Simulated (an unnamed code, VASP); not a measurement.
**W: VASP beside the unnamed code**

```
CELL_PARAMETERS angstrom
1.49695 0.86426 2.09871
-1.49695 0.86426 2.09871
0.00000 -1.72852 2.09871
ATOMIC_POSITIONS crystal
W 0.50000 0.50000 0.50000
```

Alike in both runs: task relaxation of cell and atoms; functional r2SCAN; k mesh 24 × 24 × 24; occupations gaussian, width 0.1 eV; no spin polarisation.

|  | VASP | unnamed code |
| --- | --- | --- |
| version | VASP 6.6.1 | unnamed code |
| potentials or method | VASP PAW PBE potentials, release 64 (W_sv) | scalar-relativistic, plane waves, PAW |
| plane-wave cutoff (eV) | 550 | 500 |
| valence electrons in the cell | 14 | 14 |

VASP gave:

```
gap on the k mesh at the Fermi level, each at its own relaxed structure (eV)  : none
relaxed volume (Å³/atom)                                                      : 16.40
relaxed length of the cell vector where the two differ most in proportion (Å) : 2.733
```

Problem. Which values does the unnamed code return?

Solution. gap on the k mesh at the Fermi level, each at its own relaxed structure (eV): none; relaxed volume (Å³/atom): 16.34; relaxed length of the cell vector where the two differ most in proportion (Å): 2.729.

VASP's potentials were made for PBE, not for r2SCAN. A gap of «none» marks a metal or a gap that the smearing closes.

Spin-orbit coupling is off throughout.
